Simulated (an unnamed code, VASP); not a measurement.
# Two plane-wave programs on Nb

```
Nb
1.0
     0.00000    2.98553    2.98553
     2.98553    0.00000    2.98553
     2.98553    2.98553    0.00000
Nb
2
Cartesian
  0.0000 0.0000 0.0000
  1.4928 1.4928 1.4928
```

Change from the starting cell: volume scaled by 1.03, PAW files.

Alike in both runs: task electric field gradients; functional PBE; k mesh 11 × 11 × 11; occupations fermi-dirac, width 0.08 eV; no spin polarisation.

|  | VASP | unnamed code |
| --- | --- | --- |
| version | VASP 6.6.1 | unnamed code |
| potentials or method | VASP PAW PBE potentials, release 64 (Nb_sv) | PAW with the unnamed code's default frozen-core files, scalar-relativistic |
| plane-wave cutoff (eV) | 520 | 420 |
| valence electrons in the cell | 26 | 26 |

```csv
,VASP,unnamed code,unnamed code less VASP
pressure (GPa),-1.9,-1.9,+0.02
```
